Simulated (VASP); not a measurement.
Input of a VASP 6.6.1 run:

File INCAR:

```
PREC = Accurate ; ENCUT = 520
EDIFF = 1E-6 ; ISMEAR = -1
SIGMA = 0.02 ; LREAL = False
LASPH = True ; NELM = 120
ALGO = Normal ; ISIF = 2
LWAVE = False ; LCHARG = False
GGA = PS ; NBANDS = 16
GGA_COMPAT = False
```

File KPOINTS:

```
Automatic mesh
0
Gamma
  4 4 4
```

The input POSCAR:

```
Be2TeO
1.0
    1.7423107736      1.0059235942      5.5594091154
   -1.7423107736      1.0059235942      5.5594091154
    0.0000000000     -2.0118471883      5.5594091154
O Te Be
1 1 2
Direct
   -0.0347096321     -0.0303866375      0.0702568900
    0.5096400514      0.4987872229      0.4968179462
    0.5975307514      0.7497940583      0.5952131067
    0.0980294841      0.0917550581      0.0955493786
```

Potentials or basis: VASP PAW PBE potentials, release 64 (O, Te, Be).

The run is started by

```sh
$ cat potpaw_PBE.64/O/POTCAR potpaw_PBE.64/Te/POTCAR potpaw_PBE.64/Be/POTCAR > POTCAR
$ mpirun -np 1 vasp_std > vasp.out
```

Problem. What does it give for the largest force?

Solution. 0.502 eV/Å.

Problem. Estimate the band gap on the k mesh.

Solution. Zero (bands 8 and 9 overlap by 0.31 eV).

Problem. Predict the pressure.

Solution. -0.7 GPa.

Forces in eV/Å, atoms in the order of the input:
```
O    0.200 -0.162  0.217
Te  -0.063 -0.149 -0.105
Be  -0.091  0.389 -0.304
Be  -0.045 -0.078  0.192
```

Caveat: the k points lie up to 0.53 Å⁻¹ apart; the atoms stand as in a frame of molecular dynamics; semilocal functionals underestimate gaps, and a narrow one can read as zero; the PAW data sets were made with another functional, which shifts forces and pressure a little; spin-orbit coupling is left out, which moves the levels of the heavy elements.

Run time: the PBEsol single point behind this (4 atoms in its input) needed 1.8 min on one MPI rank of Intel Xeon (Emerald Rapids). The host was shared with other jobs, which can slow a run.
